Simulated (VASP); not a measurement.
The system is MgTi2N.

```
CELL_PARAMETERS angstrom
2.34785 -4.23721 0.00000
2.34785 4.23721 0.00000
0.00000 0.00000 3.04921
ATOMIC_POSITIONS crystal
Mg 0.00000 0.00000 0.00000
Ti 0.67184 0.32816 0.50000
Ti 0.32816 0.67184 0.50000
N 0.50000 0.50000 0.00000
```

The cell was generated, and may not be a known phase.

- Program: VASP 6.6.1
- Task: relaxation of cell and atoms
- Functional: PBE
- Potentials or basis: VASP PAW PBE potentials, release 64 (Mg, Ti_sv, N)
- Cutoff: 600 eV
- k mesh: 4 × 4 × 6
- Occupations: gaussian, width 0.1 eV
- Spin: collinear spin
- Starting moments: [0.0, 1.0, 1.0, 0.0] μB

At the start: pressure -6.2 GPa; volume 15.17 Å³/atom.

Problem. Where does the relaxation end?

Solution. Over 11 steps the energy falls by 92.3 meV/atom and the volume is 15.08 Å³/atom (-0.6 %); space group Cmmm (No. 65, to 0.1 Å) before and after; moment 0.00 μB per cell.

The path:
| step | energy change (eV) | largest force (eV/Å) | pressure (GPa) | volume (Å³) |
| --- | --- | --- | --- | --- |
| 1 | 0.0000 | 2.0219 | -6.18 | 60.67 |
| 2 | -0.1801 | 0.9383 | 12.59 | 55.60 |
| 3 | -0.2872 | 0.3963 | 4.28 | 57.38 |
| 4 | -0.3632 | 0.1456 | 1.02 | 59.64 |
| 5 | -0.3661 | 0.0808 | 0.31 | 60.21 |
| 6 | -0.3661 | 0.0873 | 0.38 | 60.16 |
| 7 | -0.3683 | 0.0805 | -0.25 | 60.45 |
| 8 | -0.3683 | 0.0792 | -0.35 | 60.49 |
| 9 | -0.3688 | 0.0435 | 0.18 | 60.31 |
| 10 | -0.3689 | 0.0198 | 0.08 | 60.35 |
| 11 | -0.3692 | 0.0088 | 0.01 | 60.33 |

Final structure:
```cif
data_structure
_symmetry_space_group_name_H-M 'P 1'
_symmetry_Int_Tables_number 1
_cell_length_a 4.9553
_cell_length_b 4.9553
_cell_length_c 2.9083
_cell_angle_alpha 90.000
_cell_angle_beta 90.000
_cell_angle_gamma 122.347
_cell_volume 60.33
loop_
_atom_site_label
_atom_site_type_symbol
_atom_site_fract_x
_atom_site_fract_y
_atom_site_fract_z
_atom_site_occupancy
Mg1 Mg 0.00000 0.00000 0.00000 1
Ti1 Ti 0.65863 0.34137 0.50000 1
Ti2 Ti 0.34137 0.65863 0.50000 1
N1 N 0.50000 0.50000 0.00000 1
```

Caveat: the k points lie up to 0.38 Å⁻¹ apart in the final cell.

The PBE cell relaxation behind this (4 atoms in its input) took 8.3 min of wall time on one MPI rank of virtual AMD Turin. Launch command: `mpirun -np 1 vasp_std > vasp.out`. The host was shared, so the time is rough.
